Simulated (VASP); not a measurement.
# GeB16N18 (a cell with a defect) in VASP: further runs

GeB16N18 (a cell with a defect) is run at these levels: PBE; tasks: single point.

Program: VASP 6.6.1. These are calculated values, not measurements. Logs are shortened: lines on timing, memory, paths and dates and some standing lists are left out, and cuts for length are marked.

### 1 The cell of the first run

The cell holds a defect, 35 atoms: a = 7.465 Å, b = 7.465 Å, c = 6.495 Å, α = 90.00°, β = 90.00°, γ = 120.00°.

### 2 Single point, PBE, collinear spin

INCAR reads:

```
SYSTEM = GeB16N18
  PREC = Accurate
  ENCUT = 520
  EDIFF = 1E-6
  ISMEAR = -1
  SIGMA = 0.01
  LREAL = Auto
  LASPH = .True.
  NELM = 200
  ALGO = Normal
  ISIF = 2
  LWAVE = .False.
  LCHARG = .False.
  ISPIN = 2
  MAGMOM = 0 0 0.01 0 0 0 0.01 0 0 0 0 0 0 0 0 0.01 0 0.01 0 0.06 0 0.04 0 0.29 0 0.37 0 0.06 0 0.01 0 0.39 0 0.01 0
  LORBIT = 11
  NUPDOWN = 2.0
  GGA = PE
  NBANDS = 103
  GGA_COMPAT = .False.
```

KPOINTS reads:

```
Automatic mesh
0
Gamma
  1 1 1
  0 0 0
```

POSCAR reads:

```
GeB16N18
1.0
    7.4650312844      0.0000000000      0.0000000000
   -3.7325156422      6.4649067324      0.0000000000
    0.0000000000      0.0000000000      6.4954828762
B Ge N
16 1 18
Direct
    0.0976836184      0.2241067214      0.2645744228
    0.0986831941      0.5549176896      0.2509387011
    0.2305198570      0.4467912487      0.7821656825
    0.0973626126      0.8846057092      0.2593083307
    0.2265483869      0.7688338348      0.7529620210
    0.4387464349      0.2253857001      0.2524854873
    0.5753423479      0.1150484017      0.7358214811
    0.4338092448      0.5557123754      0.2465611640
    0.4334172770      0.8887501477      0.2417341399
    0.5621738761      0.7750605656      0.7588169263
    0.7660532044      0.2224451024      0.2443317211
    0.8933150928      0.1047533463      0.7717410217
    0.7656706998      0.5546774599      0.2431405071
    0.8916852768      0.4375973993      0.7960390476
    0.7658390273      0.8882677042      0.2516052973
    0.8822921972      0.7592107698      0.7483146856
    0.2480132061      0.1225583653      0.6361472204
    0.1135085739      0.2273008485      0.7613731047
    0.2112313297      0.1115934135      0.2906679048
    0.1169236950      0.5530581747      0.7961457675
    0.2101564516      0.4445035470      0.2562030362
    0.1023195373      0.8582170316      0.7099015320
    0.2102511433      0.7780230320      0.2472976031
    0.5173613301      0.2492912889      0.6403979017
    0.5433885639      0.1107797746      0.2316762738
    0.4463100372      0.5597508745      0.7734907133
    0.5435920815      0.4449293785      0.2399214253
    0.4505961369      0.8891423064      0.7506225413
    0.5438709300      0.7782396154      0.2469955980
    0.7873184807      0.2150560853      0.7974668299
    0.8770701001      0.1115031648      0.2565796402
    0.7840427122      0.5473517677      0.7956488047
    0.8766526774      0.4443333693      0.2526100069
    0.7846937375      0.8840657090      0.7489628708
    0.8771527460      0.7779811252      0.2507737475
```

Potentials or basis: VASP PAW PBE potentials, release 64 (B, Ge_d, N).

Command:

```console
$ cat potpaw_PBE.64/B/POTCAR potpaw_PBE.64/Ge_d/POTCAR potpaw_PBE.64/N/POTCAR > POTCAR
$ mpirun -np 1 vasp_gam > vasp.out
```

OUTCAR:

```text
SYSTEM = GeB16N18
   PREC = Accurate
   ENCUT = 520
   EDIFF = 1E-6
   ISMEAR = -1
   LREAL = Auto
   LASPH = .True.
   NELM = 200
   ISIF = 2
   ISPIN = 2
   LORBIT = 11
   NUPDOWN = 2.0
   GGA = PE

 ion  position               nearest neighbor table
   1  0.098  0.224  0.265-  21 1.43  31 1.43  19 1.47
   2  0.099  0.555  0.251-  21 1.43  33 1.44  23 1.44
   3  0.231  0.447  0.782-  26 1.40  20 1.42  18 1.43
   4  0.097  0.885  0.259-  23 1.42  35 1.42  19 1.48
   5  0.227  0.769  0.753-  22 1.42  20 1.42  28 1.45
   6  0.439  0.225  0.252-  27 1.42  25 1.42  19 1.49
[... 8 lines left out ...]
  15  0.766  0.888  0.252-  35 1.43  29 1.44  31 1.44
  16  0.882  0.759  0.748-  32 1.40  34 1.44  22 1.45
  17  0.248  0.123  0.636-  24 1.74  18 1.75  22 1.78  19 2.26
  18  0.114  0.227  0.761-   3 1.43  12 1.43  17 1.75
  19  0.211  0.112  0.291-   1 1.47   4 1.48   6 1.49  17 2.26
  20  0.117  0.553  0.796-   5 1.42   3 1.42  14 1.46
  21  0.210  0.445  0.256-   1 1.43   2 1.43   8 1.45
  22  0.102  0.858  0.710-   5 1.42  16 1.45  17 1.78
  23  0.210  0.778  0.247-   4 1.42   2 1.44   9 1.44
  24  0.517  0.249  0.640-   7 1.42  17 1.74
  25  0.543  0.111  0.232-   6 1.42   9 1.44  11 1.44
  26  0.446  0.560  0.773-  10 1.40   3 1.40
  27  0.544  0.445  0.240-   6 1.42   8 1.43  13 1.44
  28  0.451  0.889  0.751-   5 1.45  10 1.46   7 1.47
  29  0.544  0.778  0.247-   9 1.43  15 1.44   8 1.44
  30  0.787  0.215  0.797-  12 1.41   7 1.43  14 1.44
  31  0.877  0.112  0.257-   1 1.43  11 1.44  15 1.44
  32  0.784  0.547  0.796-  16 1.40  14 1.41
  33  0.877  0.444  0.253-  13 1.43   2 1.44  11 1.44
  34  0.785  0.884  0.749-  12 1.43  10 1.44  16 1.44
  35  0.877  0.778  0.251-   4 1.42  15 1.43  13 1.44

  LATTYP: Found a hexagonal cell.
 ALAT       =     7.4650312844
 C/A-ratio  =     0.8701213202

  Lattice vectors:

 A1 = (   7.4650312844,   0.0000000000,   0.0000000000)
 A2 = (  -3.7325156422,   6.4649067324,   0.0000000000)
 A3 = (   0.0000000000,   0.0000000000,   6.4954828762)

Analysis of symmetry for initial positions (statically):
=====================================================================
 Subroutine PRICEL returns:
 Original cell was already a primitive cell.

 Routine SETGRP: Setting up the symmetry group for a
 hexagonal supercell.

 Subroutine GETGRP returns: Found  1 space group operations
 (whereof  1 operations were pure point group operations)
 out of a pool of 24 trial point group operations.

The static configuration has the point symmetry C_1 .

Analysis of symmetry for dynamics (positions and initial velocities):
=====================================================================
 Subroutine PRICEL returns:
 Original cell was already a primitive cell.

 Routine SETGRP: Setting up the symmetry group for a
 hexagonal supercell.

 Subroutine GETGRP returns: Found  1 space group operations
 (whereof  1 operations were pure point group operations)
 out of a pool of 24 trial point group operations.

The dynamic configuration has the point symmetry C_1 .

Analysis of structural, dynamic, and magnetic symmetry:
=====================================================================
 Subroutine PRICEL returns:
 Original cell was already a primitive cell.

 Routine SETGRP: Setting up the symmetry group for a
 hexagonal supercell.

 Subroutine GETGRP returns: Found  1 space group operations
 (whereof  1 operations were pure point group operations)
 out of a pool of 24 trial point group operations.

The overall configuration has the point symmetry C_1 .

 Subroutine INISYM returns: Found  1 space group operations
 (whereof  1 operations are pure point group operations),
 and found     1 'primitive' translations

----------------------------------------------------------------------------------------

                                     Primitive cell

  volume of cell :     313.4768

  direct lattice vectors                    reciprocal lattice vectors
     7.465031284  0.000000000  0.000000000     0.133957911  0.077340636  0.000000000
    -3.732515642  6.464906732  0.000000000     0.000000000  0.154681273  0.000000000
     0.000000000  0.000000000  6.495482876     0.000000000  0.000000000  0.153953142

  length of vectors
     7.465031284  7.465031284  6.495482876     0.154681273  0.154681273  0.153953142
[... 109 lines left out ...]
   dimension x,y,z NGXF=   112 NGYF=  112 NGZF=   96
   ions per type =              16   1  18
   NGX,Y,Z   is equivalent  to a cutoff of  12.47, 12.47, 12.29 a.u.
   NGXF,Y,Z  is equivalent  to a cutoff of  24.94, 24.94, 24.57 a.u.
 SYSTEM =  GeB16N18
   PREC   = accura    normal or accurate (medium, high low for compatibility)
   ISTART =      0    job   : 0-new  1-cont  2-samecut
   ICHARG =      2    charge: 1-file 2-atom 10-const
   ISPIN  =      2    spin polarized calculation?
   LNONCOLLINEAR =      F non collinear calculations
   LSORBIT =      F    spin-orbit coupling
   LASPH  =      T    aspherical Exc in radial PAW
   ENCUT  =  520.0 eV  38.22 Ry    6.18 a.u.  13.88 13.88 12.08*2*pi/ulx,y,z
   NELM   =    200;   NELMIN=  2; NELMDL= -5     # of ELM steps
   EDIFF  = 0.1E-05   stopping-criterion for ELM
   LREAL  =      T    real-space projection
   EDIFFG = 0.1E-04   stopping-criterion for IOM
   NSW    =      0    number of steps for IOM
   IBRION =     -1    ionic relax: 0-MD 1-quasi-New 2-CG
   NFREE  =      0    steps in history (QN), initial steepest desc. (CG)
   ISIF   =      2    stress and relaxation
   ISYM   =      2    0-nonsym 1-usesym 2-fastsym
   POTIM  = 0.5000    time-step for ionic-motion
   TEBEG  =    0.0;   TEEND  =   0.0 temperature during run
   PSTRESS=    0.0 pullay stress
   NELECT =     152.0000    total number of electrons
   NUPDOWN=       2.0000    fix difference up-down
   EMIN   =  10.00;   EMAX   =-10.00  energy-range for DOS
   EFERMI =   0.00;   METHOD = LEGACY
   ISMEAR =    -1;   SIGMA  =   0.01  broadening in eV -4-tet -1-fermi 0-gaus
   EFERMI_NEDOS =   21; number of points for ismear=-14 and -15
   IALGO  =     38    algorithm
   IMIX   =      4    mixing-type and parameters
     AMIX     =   0.40;   BMIX     =  1.00
     AMIX_MAG =   1.60;   BMIX_MAG =  1.00
  volume/ion in A,a.u.               =       8.96        60.44
  Fermi-wavevector in a.u.,A,eV,Ry     =   1.286138  2.430448 22.506091  1.654151
  Thomas-Fermi vector in A             =   2.418230
   LORBIT       =     11    0 simple, 1 ext, 2 COOP (PROOUT), +10 PAW based schemes
   GGA     = PE    functional components
   LHFCALC =     F    Hartree Fock is set to
   AEXX    =    0.0000 exact exchange contribution
   IVDW    =     0    specifies the selected vdW correction
   LEPSILON=     F    determine dielectric tensor
   LRPA    =     F    only Hartree local field effects (RPA)
 spin polarized calculation
  energy-cutoff  :      520.00
  volume of cell :      313.48
 maximum number of plane-waves:      4207
 NGX is ok and might be reduce to    54

 number of electron     151.9999999 magnetization       1.9999988

 Free energy of the ion-electron system (eV)
  ---------------------------------------------------
  ext. energy  EPLUGINS =         0.00000000
  ---------------------------------------------------
  free energy    TOTEN  =      -291.82590893 eV

  energy without entropy =     -291.82590893  energy(sigma->0) =     -291.82590893

 E-fermi :   3.4132     XC(G=0): -10.2996

 val. band max:        3.5353653196   @ k =   0.0000   0.0000   0.0000
 cond. band min:       4.3376392395   @ k =   0.0000   0.0000   0.0000
 fundamental gap:      0.8022739199
 Fermi energy:         3.7922289971

 spin component 1

 k-point     1 :       0.0000    0.0000    0.0000
  band No.  band energies     occupation
      1     -21.2886      1.00000
      2     -21.2638      1.00000
      3     -21.2295      1.00000
      4     -21.1397      1.00000
      5     -21.0671      1.00000
      6     -15.4695      1.00000
[... 80 lines left out ...]
     87       9.5376      0.00000
     88       9.9037      0.00000
 Fermi energy:         3.4131513201

 spin component 2

 k-point     1 :       0.0000    0.0000    0.0000
  band No.  band energies     occupation
      1     -21.2816      1.00000
      2     -21.2579      1.00000
      3     -21.2227      1.00000
      4     -21.1354      1.00000
      5     -21.0604      1.00000
      6     -15.4554      1.00000
[... 80 lines left out ...]
     87       9.5756      0.00000
     88       9.9173      0.00000
 [bands above 88 left out]

------------------------ aborting loop because EDIFF is reached ----------------------------------------

  FORCE on cell =-STRESS in cart. coord.  units (eV):
  Direction    XX          YY          ZZ          XY          YZ          ZX
  --------------------------------------------------------------------------------------
  -------------------------------------------------------------------------------------
  Total       30.2304404     25.3515080     14.1075054     -4.8873280      0.1293224      0.5505832
  in kB      154.5075545    129.5713673     72.1033544    -24.9790970      0.6609656      2.8140266
  external PRESSURE =     118.7274254 kB  Pullay stress =       0.0000000 kB

 VOLUME and BASIS-vectors are now :
 -----------------------------------------------------------------------------
  energy-cutoff  :      520.00
  volume of cell :      313.48
      direct lattice vectors                 reciprocal lattice vectors
     7.465031284  0.000000000  0.000000000     0.133957911  0.077340636  0.000000000
    -3.732515642  6.464906732  0.000000000     0.000000000  0.154681273  0.000000000
     0.000000000  0.000000000  6.495482876     0.000000000  0.000000000  0.153953142

 POSITION                                       TOTAL-FORCE (eV/Angst)
 -----------------------------------------------------------------------------------
     -0.10727      1.44883      1.71854        -0.312916      0.175881      0.038549
     -1.33457      3.58749      1.62997        -0.270250      0.052886     -0.039271
      0.05318      2.88846      5.08054         0.417637     -0.495189     -0.078251
     -2.57499      5.71889      1.68433        -0.149544     -0.041544      0.136515
     -1.17849      4.97044      4.89085         0.239246     -0.174832      0.000433
      2.43400      1.45710      1.64002        -0.071896      0.096036      0.087223
[... 27 lines left out ...]
      2.55797      5.71540      4.86488        -0.192648      0.123468     -0.017987
      3.64415      5.02958      1.62890         0.222441      0.042914     -0.036116
 -----------------------------------------------------------------------------------
    total drift:                               -0.002148     -0.002104      0.004456

  FREE ENERGIE OF THE ION-ELECTRON SYSTEM (eV)
  ---------------------------------------------------
  free  energy   TOTEN  =      -291.8259089250 eV

  energy  without entropy=     -291.8259089250  energy(sigma->0) =     -291.82590893

 total charge

# of ion       s       p       d       tot
------------------------------------------
    1        0.741   1.455   0.000   2.196
    2        0.740   1.457   0.000   2.197
    3        0.762   1.522   0.000   2.284
    4        0.740   1.451   0.000   2.191
    5        0.746   1.491   0.000   2.237
    6        0.737   1.434   0.000   2.171
[... 27 lines left out ...]
   34        1.223   2.820   0.000   4.043
   35        1.221   2.838   0.000   4.058
--------------------------------------------------
tot         35.076  74.917  10.360 120.354

 magnetization (x)

# of ion       s       p       d       tot
------------------------------------------
    1       -0.000  -0.001   0.000  -0.001
    2       -0.000  -0.001   0.000  -0.001
    3       -0.002   0.012   0.000   0.010
    4       -0.000  -0.000   0.000  -0.000
    5       -0.001  -0.001   0.000  -0.003
    6       -0.000  -0.000   0.000  -0.000
[... 27 lines left out ...]
   34        0.001   0.011   0.000   0.012
   35        0.000   0.001   0.000   0.001
--------------------------------------------------
tot          0.109   1.472   0.015   1.596
```

Wall time 3.2 min (1 thread of Intel Xeon (Emerald Rapids), shared host); peak memory 0.49 GiB.

What came out:

```
Free energy                                           : -291.8259 eV
Pressure                                              : 11.9 GPa
Largest force                                         : 0.796 eV/Å
Net moment                                            : 2.00 μB per cell
Site moments                                          : B -0.00, +0.01, +0.00 (each value once); Ge +0.02; N +0.01, +0.00, +0.07, +0.05, +0.36, +0.46, -0.00, +0.48 (each value once) μB
Valence electrons inside the program's atomic spheres : B 2.20, 2.28, 2.19, 2.24, 2.17, 2.21, 2.22, 2.25 (each value once); Ge 12.85; N 4.02, 3.99, 4.05, 4.00, 4.06, 3.78, 3.87, 4.07, 4.08, 3.85, 4.04 (each value once)
```

Forces on the atoms (eV/Å):
```
B   -0.313  0.176  0.039
B   -0.270  0.053 -0.039
B    0.418 -0.495 -0.078
B   -0.150 -0.042  0.137
B    0.239 -0.175  0.000
B   -0.072  0.096  0.087
B    0.511  0.315  0.069
B   -0.226  0.057  0.011
B   -0.241  0.162 -0.061
B    0.638 -0.032 -0.021
B   -0.270  0.156 -0.175
B    0.316 -0.180 -0.030
B   -0.131  0.071 -0.165
B   -0.029 -0.302  0.103
B   -0.192  0.113  0.019
B   -0.287 -0.071  0.015
Ge  -0.026  0.247  0.172
N    0.018  0.132 -0.316
N    0.190 -0.041  0.501
N   -0.286  0.644  0.242
N    0.316 -0.167 -0.032
N    0.167 -0.032 -0.346
N    0.170  0.028 -0.038
N   -0.416 -0.679 -0.032
N    0.179 -0.138 -0.070
N   -0.580  0.032  0.094
N    0.121 -0.159 -0.060
N   -0.631 -0.102 -0.309
N    0.276 -0.104 -0.027
N   -0.526  0.123  0.315
N    0.381 -0.165 -0.013
N    0.399  0.438  0.033
N    0.273 -0.127  0.029
N   -0.193  0.123 -0.018
N    0.222  0.043 -0.036
```

Stress tensor (GPa, compression positive):
```
15.45 -2.50  0.28
-2.50 12.96  0.07
 0.28  0.07  7.21
```

Caveat: the k points lie up to 0.97 Å⁻¹ apart, too coarse for converged energies, forces and pressures; the total moment is fixed, so each spin has its own Fermi level and the state may be an excited one.

(Part 1 of 2 ends here.)
